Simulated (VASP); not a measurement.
# Al3Pd in VASP: a series of runs

The runs below take Al3Pd through single point, with PBE.

All numbers are computed with VASP 6.6.1; they aren't measurements. Logs are shortened: lines on timing, memory, paths and dates and some standing lists are left out, and cuts for length are marked.

**1. The cell of the first run**

Symmetry: Pm-3m, No. 221, cubic system. The conventional cell has a = 3.947 Å, b = 3.947 Å, c = 3.947 Å, α = 90.00°, β = 90.00°, γ = 90.00°. Within 3.7 Å of Al (site symmetry 4/mmm) lie 8 Al at 2.79 Å and 4 Pd at 2.79 Å. Pd (site symmetry m-3m) has 12 Al at 2.79 Å within 3.7 Å.

**2. Single point, PBE**

Contents of INCAR:

```
SYSTEM = Al3Pd
PREC = Accurate ; ENCUT = 520
EDIFF = 1E-6 ; ISMEAR = -1
SIGMA = 0.15 ; LREAL = .FALSE.
LASPH = .TRUE. ; NELM = 80
ALGO = Normal ; ISIF = 2
LWAVE = .FALSE. ; LCHARG = .TRUE.
GGA = PE ; LELF = .TRUE.
LVHAR = .TRUE. ; NBANDS = 18
```

Contents of KPOINTS:

```
Automatic mesh
0
G
  6 6 6
  0 0 0
```

Contents of POSCAR:

```
Al3Pd
1.0
    3.9469100000      0.0000000000      0.0000000000
    0.0000000000      3.9469100000      0.0000000000
    0.0000000000      0.0000000000      3.9469100000
Al Pd
3 1
Direct
    0.0000000000      0.5000000000      0.5000000000
    0.5000000000      0.0000000000      0.5000000000
    0.5000000000      0.5000000000      0.0000000000
    0.0000000000      0.0000000000      0.0000000000
```

Potentials or basis: VASP PAW PBE potentials, release 64 (Al, Pd).

The run is started by

```bash
$ cat potpaw_PBE.64/Al/POTCAR potpaw_PBE.64/Pd/POTCAR > POTCAR
$ mpirun -np 1 vasp_std > vasp.out
```

OUTCAR:

```text
SYSTEM = Al3Pd
   PREC = Accurate
   ENCUT = 520
   EDIFF = 1E-6
   ISMEAR = -1
   LREAL = .FALSE.
   LASPH = .TRUE.
   NELM = 80
   ISIF = 2
   GGA = PE

 ion  position               nearest neighbor table
   1  0.000  0.500  0.500-   2 2.79   3 2.79   4 2.79   3 2.79   4 2.79   2 2.79   4 2.79   4 2.79
                             2 2.79   3 2.79   3 2.79   2 2.79
   2  0.500  0.000  0.500-   1 2.79   3 2.79   4 2.79   3 2.79   4 2.79   1 2.79   3 2.79   3 2.79
                             1 2.79   4 2.79   4 2.79   1 2.79
   3  0.500  0.500  0.000-   1 2.79   2 2.79   4 2.79   1 2.79   2 2.79   2 2.79   4 2.79   2 2.79
                             1 2.79   4 2.79   1 2.79   4 2.79
   4  0.000  0.000  0.000-   1 2.79   2 2.79   3 2.79   1 2.79   2 2.79   1 2.79   3 2.79   1 2.79
                             2 2.79   3 2.79   2 2.79   3 2.79

  LATTYP: Found a simple cubic cell.
 ALAT       =     3.9469100000

  Lattice vectors:

 A1 = (   3.9469100000,   0.0000000000,   0.0000000000)
 A2 = (   0.0000000000,   3.9469100000,   0.0000000000)
 A3 = (   0.0000000000,   0.0000000000,   3.9469100000)

Analysis of symmetry for initial positions (statically):
=====================================================================
 Subroutine PRICEL returns:
 Original cell was already a primitive cell.

 Routine SETGRP: Setting up the symmetry group for a
 simple cubic supercell.

 Subroutine GETGRP returns: Found 48 space group operations
 (whereof 48 operations were pure point group operations)
 out of a pool of 48 trial point group operations.

The static configuration has the point symmetry O_h .

Analysis of symmetry for dynamics (positions and initial velocities):
=====================================================================
 Subroutine PRICEL returns:
 Original cell was already a primitive cell.

 Routine SETGRP: Setting up the symmetry group for a
 simple cubic supercell.

 Subroutine GETGRP returns: Found 48 space group operations
 (whereof 48 operations were pure point group operations)
 out of a pool of 48 trial point group operations.

The dynamic configuration has the point symmetry O_h .

 Subroutine INISYM returns: Found 48 space group operations
 (whereof 48 operations are pure point group operations),
 and found     1 'primitive' translations

----------------------------------------------------------------------------------------

                                     Primitive cell

  volume of cell :      61.4854

  direct lattice vectors                    reciprocal lattice vectors
     3.946910000  0.000000000  0.000000000     0.253362757  0.000000000  0.000000000
     0.000000000  3.946910000  0.000000000     0.000000000  0.253362757  0.000000000
     0.000000000  0.000000000  3.946910000     0.000000000  0.000000000  0.253362757

  length of vectors
     3.946910000  3.946910000  3.946910000     0.253362757  0.253362757  0.253362757

  position of ions in fractional coordinates (direct lattice)
     0.000000000  0.500000000  0.500000000
     0.500000000  0.000000000  0.500000000
     0.500000000  0.500000000  0.000000000
     0.000000000  0.000000000  0.000000000

  ion indices of the primitive-cell ions
   primitive index   ion index
                 1           1
                 2           2
                 3           3
                 4           4

----------------------------------------------------------------------------------------

 KPOINTS: Automatic mesh

Automatic generation of k-mesh.
 Grid dimensions read from file:
 generate k-points for:    6    6    6

 Generating k-lattice:

  Cartesian coordinates                     Fractional coordinates (reciprocal lattice)
     0.042227126  0.000000000  0.000000000     0.166666667  0.000000000  0.000000000
     0.000000000  0.042227126  0.000000000     0.000000000  0.166666667  0.000000000
     0.000000000  0.000000000  0.042227126     0.000000000  0.000000000  0.166666667

  Length of vectors
     0.042227126  0.042227126  0.042227126

  Shift w.r.t. Gamma in fractional coordinates (k-lattice)
     0.000000000  0.000000000  0.000000000

 Subroutine IBZKPT returns following result:
 ===========================================

 Found     20 irreducible k-points:

 Following reciprocal coordinates:
            Coordinates               Weight
  0.000000  0.000000  0.000000      1.000000
  0.166667  0.000000  0.000000      6.000000
  0.333333  0.000000  0.000000      6.000000
  0.500000  0.000000  0.000000      3.000000
  0.166667  0.166667  0.000000     12.000000
  0.333333  0.166667  0.000000     24.000000
[... 12 lines left out ...]
  0.500000  0.500000  0.333333      6.000000
  0.500000  0.500000  0.500000      1.000000
   k-points           NKPTS =     20   k-points in BZ     NKDIM =     20   number of bands    NBANDS=     18
   number of dos      NEDOS =    301   number of ions     NIONS =      4
   total plane-waves  NPLWV =  27000
   dimension x,y,z NGX =    30 NGY =   30 NGZ =   30
   dimension x,y,z NGXF=    60 NGYF=   60 NGZF=   60
   ions per type =               3   1
   NGX,Y,Z   is equivalent  to a cutoff of  12.64, 12.64, 12.64 a.u.
   NGXF,Y,Z  is equivalent  to a cutoff of  25.27, 25.27, 25.27 a.u.
 SYSTEM =  Al3Pd
   PREC   = accura    normal or accurate (medium, high low for compatibility)
   ISTART =      0    job   : 0-new  1-cont  2-samecut
   ICHARG =      2    charge: 1-file 2-atom 10-const
   ISPIN  =      1    spin polarized calculation?
   LNONCOLLINEAR =      F non collinear calculations
   LSORBIT =      F    spin-orbit coupling
   LASPH  =      T    aspherical Exc in radial PAW
   ENCUT  =  520.0 eV  38.22 Ry    6.18 a.u.   7.34  7.34  7.34*2*pi/ulx,y,z
   NELM   =     80;   NELMIN=  2; NELMDL= -5     # of ELM steps
   EDIFF  = 0.1E-05   stopping-criterion for ELM
   LREAL  =      F    real-space projection
   EDIFFG = 0.1E-04   stopping-criterion for IOM
   NSW    =      0    number of steps for IOM
   IBRION =     -1    ionic relax: 0-MD 1-quasi-New 2-CG
   NFREE  =      0    steps in history (QN), initial steepest desc. (CG)
   ISIF   =      2    stress and relaxation
   ISYM   =      2    0-nonsym 1-usesym 2-fastsym
   POTIM  = 0.5000    time-step for ionic-motion
   TEBEG  =    0.0;   TEEND  =   0.0 temperature during run
   PSTRESS=    0.0 pullay stress
   NELECT =      19.0000    total number of electrons
   NUPDOWN=      -1.0000    fix difference up-down
   EMIN   =  10.00;   EMAX   =-10.00  energy-range for DOS
   EFERMI =   0.00;   METHOD = LEGACY
   ISMEAR =    -1;   SIGMA  =   0.15  broadening in eV -4-tet -1-fermi 0-gaus
   EFERMI_NEDOS =   21; number of points for ismear=-14 and -15
   IALGO  =     38    algorithm
   IMIX   =      4    mixing-type and parameters
     AMIX     =   0.40;   BMIX     =  1.00
     AMIX_MAG =   1.60;   BMIX_MAG =  1.00
  volume/ion in A,a.u.               =      15.37       103.73
  Fermi-wavevector in a.u.,A,eV,Ry     =   1.106799  2.091547 16.667195  1.225004
  Thomas-Fermi vector in A             =   2.243305
   LORBIT       =      0    0 simple, 1 ext, 2 COOP (PROOUT), +10 PAW based schemes
   GGA     = PE    functional components
   LHFCALC =     F    Hartree Fock is set to
   AEXX    =    0.0000 exact exchange contribution
   IVDW    =     0    specifies the selected vdW correction
   LEPSILON=     F    determine dielectric tensor
   LRPA    =     F    only Hartree local field effects (RPA)
 non-spin polarized calculation
  energy-cutoff  :      520.00
  volume of cell :       61.49
 maximum number of plane-waves:      1675
 NGX is ok and might be reduce to    30
   NGX = 15   NGY = 15   NGZ = 15

 number of electron      19.0000003 magnetization

 Free energy of the ion-electron system (eV)
  ---------------------------------------------------
  ext. energy  EPLUGINS =         0.00000000
  ---------------------------------------------------
  free energy    TOTEN  =       -17.90026283 eV

  energy without entropy =      -17.79229859  energy(sigma->0) =      -17.84628071

 E-fermi :   9.3305     XC(G=0): -11.0666

 val. band max:        9.2958518299   @ k =   0.5000   0.5000   0.3333
 cond. band min:       9.3846063545   @ k =   0.0000   0.0000   0.0000
 fundamental gap:      0.0887545247
 Fermi energy:         9.3305274573

 k-point     1 :       0.0000    0.0000    0.0000
  band No.  band energies     occupation
      1      -1.7677      2.00000
      2       4.2537      2.00000
      3       4.2537      2.00000
      4       5.6106      2.00000
      5       5.6106      2.00000
      6       5.6106      2.00000
[... 10 lines left out ...]
     17      16.9182      0.00000
     18      16.9182      0.00000

 k-point     2 :       0.1667    0.0000    0.0000
  band No.  band energies     occupation
      1      -1.4967      2.00000
      2       3.8276      2.00000
      3       4.3379      2.00000
      4       5.3147      2.00000
      5       5.3147      2.00000
      6       5.6301      2.00000
[... 10 lines left out ...]
     17      16.3990      0.00000
     18      16.3990      0.00000

 k-point     3 :       0.3333    0.0000    0.0000
  band No.  band energies     occupation
      1      -0.7015      2.00000
      2       2.3046      2.00000
      3       4.5194      2.00000
      4       4.9467      2.00000
      5       4.9467      2.00000
      6       5.6697      2.00000
[... 10 lines left out ...]
     17      16.8100      0.00000
     18      17.2782      0.00000

 k-point     4 :       0.5000    0.0000    0.0000
  band No.  band energies     occupation
      1       0.3467      2.00000
      2       0.8881      2.00000
      3       4.6178      2.00000
      4       4.8083      2.00000
      5       4.8083      2.00000
      6       5.6898      2.00000
[... 291 lines left out ...]
      4       4.6576      2.00000
      5       5.0195      2.00000
      6       5.2191      2.00000
[... 10 lines left out ...]
     17      19.6700      0.00000
     18      20.1606      0.00000

 k-point    19 :       0.5000    0.5000    0.3333
  band No.  band energies     occupation
      1       2.5018      2.00000
      2       3.1410      2.00000
      3       3.1410      2.00000
      4       4.6045      2.00000
      5       5.2241      2.00000
      6       5.4023      2.00000
[... 10 lines left out ...]
     17      20.0794      0.00000
     18      21.3629      0.00000

 k-point    20 :       0.5000    0.5000    0.5000
  band No.  band energies     occupation
      1       3.1798      2.00000
      2       3.1798      2.00000
      3       3.1798      2.00000
      4       4.2796      2.00000
      5       5.5880      2.00000
      6       5.5880      2.00000
[... 10 lines left out ...]
     17      21.2844      0.00000
     18      21.3090      0.00000

------------------------ aborting loop because EDIFF is reached ----------------------------------------

  FORCE on cell =-STRESS in cart. coord.  units (eV):
  Direction    XX          YY          ZZ          XY          YZ          ZX
  --------------------------------------------------------------------------------------
  -------------------------------------------------------------------------------------
  Total        0.4757591      0.4757591      0.4757591      0.0000000     -0.0000000      0.0000000
  in kB       12.3972687     12.3972687     12.3972687      0.0000000     -0.0000000      0.0000000
  external PRESSURE =      12.3972687 kB  Pullay stress =       0.0000000 kB

 VOLUME and BASIS-vectors are now :
 -----------------------------------------------------------------------------
  energy-cutoff  :      520.00
  volume of cell :       61.49
      direct lattice vectors                 reciprocal lattice vectors
     3.946910000  0.000000000  0.000000000     0.253362757  0.000000000  0.000000000
     0.000000000  3.946910000  0.000000000     0.000000000  0.253362757  0.000000000
     0.000000000  0.000000000  3.946910000     0.000000000  0.000000000  0.253362757

 POSITION                                       TOTAL-FORCE (eV/Angst)
 -----------------------------------------------------------------------------------
      0.00000      1.97345      1.97345         0.000000      0.000000      0.000000
      1.97345      0.00000      1.97345         0.000000      0.000000      0.000000
      1.97345      1.97345      0.00000         0.000000      0.000000      0.000000
      0.00000      0.00000      0.00000         0.000000      0.000000      0.000000
 -----------------------------------------------------------------------------------
    total drift:                                0.000000     -0.000000      0.000000

  FREE ENERGIE OF THE ION-ELECTRON SYSTEM (eV)
  ---------------------------------------------------
  free  energy   TOTEN  =       -17.9002628346 eV

  energy  without entropy=      -17.7922985858  energy(sigma->0) =      -17.84628071
```

Wall time 9.9 s (1 thread of Intel Xeon 6975P-C (Granite Rapids), shared host); peak memory 0.17 GiB.

What came out:

- Free energy: -17.9003 eV
- Pressure: 1.2 GPa

Levels at points of the mesh, in eV from the Fermi level:
| k point | band 7 | band 8 | band 9 | band 10 | band 11 | band 12 |
| --- | --- | --- | --- | --- | --- | --- |
| (0.00, 0.00, 0.00) | -2.34 | -2.34 | -2.34 | 0.05 | 1.74 | 1.74 |
| (0.50, 0.00, 0.00) | -3.18 | 0.50 | 0.50 | 0.88 | 1.11 | 1.11 |
| (0.50, 0.50, 0.00) | -3.22 | -2.83 | -2.57 | 1.07 | 3.54 | 3.54 |
| (0.50, 0.50, 0.50) | -3.74 | -3.20 | -3.20 | -1.25 | -0.70 | -0.70 |

[end of part 1 of 3]
